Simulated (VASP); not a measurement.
In2GeS2: relaxation of cell and atoms with PBE

In2GeS2:

```
In Ge S
1.0
    -2.62014    2.62014    4.36613
     2.62014   -2.62014    4.36613
     2.62014    2.62014   -4.36613
In Ge S
2 1 2
Cartesian
  0.0000 0.0000 7.3365
  0.0000 0.0000 1.3957
  0.0000 0.0000 4.3661
  0.0000 2.6201 2.1831
  2.6201 0.0000 2.1831
```

The cell was generated, and may not be a known phase.

```
Program                : VASP 6.6.1
Task                   : relaxation of cell and atoms
Functional             : PBE
Potentials or basis    : VASP PAW PBE potentials, release 64 (In_d, Ge_d, S)
Cutoff                 : 600 eV
k mesh                 : 6 × 6 × 6
Occupations            : gaussian, width 0.1 eV
Spin                   : no spin polarisation
Dipole correction      : no
Further INCAR settings : ALGO = Normal; EDIFF = 1e-07; IBRION = 2; EDIFFG = -0.04; NSW = 90; ISIF = 3
```

```yaml
Relaxed_volume: 24.01 Å³/atom
Relaxed_cell: a = 5.698 Å, b = 5.698 Å, c = 5.698 Å, α = 124.78°, β = 124.78°, γ = 81.90°
Space_group_after_relaxing_to_0.1_Å: I4/mmm (No. 139)
Energy_gained_by_relaxing: 1.3 meV/atom
Ionic_steps: 5
Pressure_after_relaxing: 0.0 GPa
Largest_force_after_relaxing: 0.040 eV/Å
Band_gap_on_the_k_mesh: zero (bands 26 and 27 overlap by 1.00 eV)
```

Forces in eV/Å, atoms in the order of the input:
```
In   0.000  0.000  0.040
In   0.000  0.000 -0.040
Ge   0.000  0.000  0.000
S    0.000  0.000  0.000
S    0.000  0.000  0.000
```

Step by step:
```
step  energy change (eV)  largest force (eV/Å)  pressure (GPa)  volume (Å³)
   1              0.0000                0.1461           -0.15       119.90
   2             -0.0023                0.0832            0.06       119.50
   3             -0.0034                0.0013            0.35       118.98
   4             -0.0050                0.0082            0.26       119.27
   5             -0.0065                0.0396            0.01       120.04
```

Final structure:
```xyz
5
Lattice="-2.6407 2.6407 4.3036 2.6407 -2.6407 4.3036 2.6407 2.6407 -4.3036" Properties=species:S:1:pos:R:3 pbc="T T T"
In    0.0000    0.0000    7.1991
In    0.0000    0.0000    1.4081
Ge    0.0000    0.0000    4.3036
S     0.0000    2.6407    2.1518
S     2.6407    0.0000    2.1518
```

Levels at points of the mesh, in eV from the Fermi level:
```tsv
k point	band 22	band 23	band 24	band 25	band 26	band 27	band 28	band 29	band 30	band 31
(0.00, 0.00, 0.00)	-3.82	-3.28	-2.95	-2.95	-2.69	-0.57	-0.57	0.92	3.17	4.38
(0.50, 0.00, 0.00)	-4.09	-3.99	-2.48	-1.19	0.02	0.46	0.84	1.08	3.23	3.48
(0.50, 0.50, 0.00)	-2.43	-1.78	-1.69	-1.43	-0.77	0.38	1.43	2.50	3.14	3.57
(0.50, 0.50, 0.50)	-2.86	-2.64	-2.64	-1.77	-0.90	1.09	1.09	2.28	2.42	5.25
```

Wall time 12 min on 1 thread of Intel(R) Xeon(R) Platinum 8259CL CPU @ 2.50GHz (Skylake/Cascade Lake), on a shared host, peak memory 0.42 GiB.

Caveat: spin-orbit coupling is left out, which moves the levels of the heavy elements.
